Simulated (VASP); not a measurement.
# MoSe2 in VASP: further runs, part 2 of 2

VASP 6.6.1. Earlier steps stand in the parts before.

### Step 3. Single point, r2SCAN (uniaxial x strain +1.0%)

Contents of POSCAR:

```
MoSe2
1.0
    3.3521153453      0.0000000000      0.0000000000
   -1.6760576726      2.8742743024      0.0000000000
    0.0000000000      0.0000000000     30.9777226384
Mo Se
1 2
Direct
    0.3329523593      0.6659047185      0.2905313636
    0.6668571537      0.3337143074      0.3437226816
    0.6668571537      0.3337143074      0.2373400456
```

Contents of INCAR.step1:

```
SYSTEM = MoSe2
PREC     = Accurate       ! precision mode
ENCUT    = 440            ! plane-wave cutoff, eV
ISMEAR   = 0              ! smearing method
SIGMA    = 0.01           ! smearing width, eV
LREAL    = .False.        ! projectors in reciprocal space
LASPH    = .True.         ! aspherical terms in the spheres
NELM     = 120            ! most SCF steps
LDIPOL   = .True.       
IDIPOL   = 3            
DIPOL    = 0.5 0.5 0.291
NBANDS   = 20             ! bands
GGA      = PE             ! functional
ALGO     = Normal         ! electronic algorithm
EDIFF    = 1E-5           ! SCF threshold, eV
LWAVE    = .True.         ! write WAVECAR
LCHARG   = .False.        ! write CHGCAR
GGA_COMPAT= .False.      
NELMDL   = -8
```

Contents of INCAR.step2:

```
SYSTEM = MoSe2
PREC     = Accurate       ! precision mode
ENCUT    = 440            ! plane-wave cutoff, eV
EDIFF    = 1E-6           ! SCF threshold, eV
ISMEAR   = 0              ! smearing method
SIGMA    = 0.01           ! smearing width, eV
LREAL    = .False.        ! projectors in reciprocal space
LASPH    = .True.         ! aspherical terms in the spheres
NELM     = 120            ! most SCF steps
ALGO     = Normal         ! electronic algorithm
ISIF     = 2              ! what is computed and relaxed
LWAVE    = .False.        ! write WAVECAR
LCHARG   = .False.        ! write CHGCAR
LDIPOL   = .True.       
IDIPOL   = 3            
DIPOL    = 0.5 0.5 0.291
METAGGA  = R2SCAN         ! meta-GGA
LMIXTAU  = .True.       
NBANDS   = 20             ! bands
ISTART   = 1            
GGA_COMPAT= .False.
```

Contents of KPOINTS:

```
regular mesh
0
Gamma
  12 12 1
  0 0 0
```

Potentials or basis: VASP PAW PBE potentials, release 64 (Mo_sv, Se).

Started as:

```console
cat potpaw_PBE.64/Mo_sv/POTCAR potpaw_PBE.64/Se/POTCAR > POTCAR
cp INCAR.step1 INCAR
mpirun -np 1 vasp_std > vasp.out
cp INCAR.step2 INCAR
mpirun -np 1 vasp_std > vasp.out
```

OUTCAR:

```text
SYSTEM = MoSe2
   PREC = Accurate
   ENCUT = 440
   EDIFF = 1E-6
   ISMEAR = 0
   LREAL = .False.
   LASPH = .True.
   NELM = 120
   ISIF = 2
   METAGGA = R2SCAN
   ISTART = 1

 ion  position               nearest neighbor table
   1  0.333  0.666  0.291-   2 2.53   3 2.53   2 2.54   3 2.54   2 2.54   3 2.54
   2  0.667  0.334  0.344-   1 2.53   1 2.54   1 2.54
   3  0.667  0.334  0.237-   1 2.53   1 2.54   1 2.54

  Warning from LATTYP: Monoclinic adjustment (A1->A3, A2->A1, A3->A2)!
  LATTYP: Found a base centered orthorhombic cell.
 ALAT       =     3.3521153453
 B/A-ratio  =     1.7149017897
 C/A-ratio  =     9.2412460334

  Lattice vectors:

 A1 = (   1.6760576726,  -2.8742743024,   0.0000000000)
 A2 = (   1.6760576727,   2.8742743024,   0.0000000000)
 A3 = (   0.0000000000,   0.0000000000,  30.9777226384)

Analysis of symmetry for initial positions (statically):
=====================================================================
 Subroutine PRICEL returns:
 Original cell was already a primitive cell.

 Routine SETGRP: Setting up the symmetry group for a
 base centered orthorhombic supercell.

 Subroutine GETGRP returns: Found  4 space group operations
 (whereof  2 operations were pure point group operations)
 out of a pool of  8 trial point group operations.

The static configuration has the point symmetry C_1h.
 The point group associated with its full space group is C_2v.

Analysis of symmetry for dynamics (positions and initial velocities):
=====================================================================
 Subroutine PRICEL returns:
 Original cell was already a primitive cell.

 Routine SETGRP: Setting up the symmetry group for a
 base centered orthorhombic supercell.

 Subroutine GETGRP returns: Found  4 space group operations
 (whereof  2 operations were pure point group operations)
 out of a pool of  8 trial point group operations.

The dynamic configuration has the point symmetry C_1h.
 The point group associated with its full space group is C_2v.
[... 125 lines left out ...]
   LORBIT       =      0    0 simple, 1 ext, 2 COOP (PROOUT), +10 PAW based schemes
   METAGGA = R2SCAN    functional components
   LHFCALC =     F    Hartree Fock is set to
   AEXX    =    0.0000 exact exchange contribution
   IVDW    =     0    specifies the selected vdW correction
   LEPSILON=     F    determine dielectric tensor
   LRPA    =     F    only Hartree local field effects (RPA)
 non-spin polarized calculation
 Gauss-broadening in eV      SIGMA  =   0.01
  energy-cutoff  :      440.00
  volume of cell :      298.47
 maximum number of plane-waves:      6287
   NGX = 11   NGY = 11   NGZ =105

 dipolmoment           0.000000      0.000000      0.000000 electrons x Angstroem

 number of electron      26.0000000 magnetization

 dipolmoment           0.000000      0.000000     -0.000000 electrons x Angstroem

 Free energy of the ion-electron system (eV)
  ---------------------------------------------------
  ext. energy  EPLUGINS =         0.00000000
  ---------------------------------------------------
  free energy    TOTEN  =       -56.89947930 eV

  energy without entropy =      -56.89947930  energy(sigma->0) =      -56.89947930

 E-fermi :  -3.1551     XC(G=0):  -2.5514

 val. band max:       -3.2725782073   @ k =   0.3333   0.3333   0.0000
 cond. band min:      -1.7980152703   @ k =   0.3333   0.3333   0.0000
 fundamental gap:      1.4745629370
 Fermi energy:        -3.1551162942

 k-point     1 :       0.0000    0.0000    0.0000
  band No.  band energies     occupation
      1     -66.0578      2.00000
      2     -39.4639      2.00000
      3     -39.3313      2.00000
      4     -39.3168      2.00000
      5     -18.0260      2.00000
      6     -16.9087      2.00000
[... 541 lines left out ...]
     19       5.7585      0.00000
     20       5.7825      0.00000

 [... further k-points ...]

------------------------ aborting loop because EDIFF is reached ----------------------------------------

 vacuum level on the upper side and lower side of the slab       (xc-potential included)        -0.006        -0.003

  FORCE on cell =-STRESS in cart. coord.  units (eV):
  Direction    XX          YY          ZZ          XY          YZ          ZX
  --------------------------------------------------------------------------------------
  -------------------------------------------------------------------------------------
  Total       -0.6368573     -0.1284542      0.0735914     -0.0000000      0.0000000      0.0000000
  in kB       -3.4186613     -0.6895442      0.3950398     -0.0000000      0.0000000      0.0000000
  external PRESSURE =      -1.2377219 kB  Pullay stress =       0.0000000 kB

 VOLUME and BASIS-vectors are now :
 -----------------------------------------------------------------------------
  energy-cutoff  :      440.00
  volume of cell :      298.47
      direct lattice vectors                 reciprocal lattice vectors
     3.352115345  0.000000000  0.000000000     0.298319090  0.173956953  0.000000000
    -1.676057673  2.874274302  0.000000000     0.000000000  0.347913906  0.000000000
     0.000000000  0.000000000 30.977722638     0.000000000  0.000000000  0.032281263

 POSITION                                       TOTAL-FORCE (eV/Angst)
 -----------------------------------------------------------------------------------
      0.00000      1.91399      9.00000        -0.000000     -0.002990      0.000000
      1.67606      0.95919     10.64775         0.000000      0.001495      0.037079
      1.67606      0.95919      7.35225         0.000000      0.001495     -0.037079
 -----------------------------------------------------------------------------------
    total drift:                               -0.000000      0.000103     -0.000002

  FREE ENERGIE OF THE ION-ELECTRON SYSTEM (eV)
  ---------------------------------------------------
  free  energy   TOTEN  =       -56.8994793021 eV

  energy  without entropy=      -56.8994793021  energy(sigma->0) =      -56.89947930

 vacuum level on the upper side and lower side of the slab         2.320         2.323
```

OSZICAR.step1:

```text
N       E                     dE             d eps       ncg     rms          rms(c)
DAV:   1     0.134838746178E+03    0.13484E+03   -0.11675E+04  2408   0.837E+02
DAV:   2    -0.875981787895E+01   -0.14360E+03   -0.14039E+03  2480   0.187E+02
DAV:   3    -0.208953500305E+02   -0.12136E+02   -0.12078E+02  2344   0.494E+01
[... 14 lines left out ...]
DAV:  18    -0.199808964409E+02   -0.15291E-03   -0.11220E-05  1728   0.133E-02    0.976E-03
DAV:  19    -0.199810160249E+02   -0.11958E-03   -0.60435E-06  1752   0.856E-03    0.278E-03
DAV:  20    -0.199810536696E+02   -0.37645E-04   -0.14035E-06  1484   0.554E-03    0.262E-03
DAV:  21    -0.199810703635E+02   -0.16694E-04   -0.97796E-07  1532   0.288E-03    0.130E-03
DAV:  22    -0.199810792795E+02   -0.89160E-05   -0.31335E-07  1348   0.210E-03
   1 F= -.19981079E+02 E0= -.19981079E+02  d E =0.000000E+00
```

Run time: 17 min. Hardware: 1 thread of Intel Xeon Platinum 8259CL at 2.50GHz (Skylake/Cascade Lake), shared host; peak memory 0.48 GiB.

What came out:

- Free energy: -56.8995 eV
- Largest force: 0.037 eV/Å
- Band gap on the k mesh: 1.47 eV

Forces in eV/Å, atoms in the order of the input:
```
Mo   0.000 -0.003  0.000
Se   0.000  0.001  0.037
Se   0.000  0.001 -0.037
```

Levels at points of the mesh, in eV from the valence-band top:
```csv
k point,band 10,band 11,band 12,band 13,band 14,band 15,band 16,band 17
"(0.00, 0.00, 0.00)",-1.81,-1.36,-1.29,-0.12,2.93,2.99,3.18,3.27
"(0.50, 0.00, 0.00)",-2.93,-1.91,-0.82,-0.69,1.94,2.40,3.85,4.27
"(0.00, 0.50, 0.00)",-3.03,-1.88,-0.92,-0.64,1.95,2.42,3.83,4.22
```

Caveat: the cell differs from its parent crystal (uniaxial x strain +1.0%); the PAW data sets were made with another functional, which shifts forces and pressure a little.
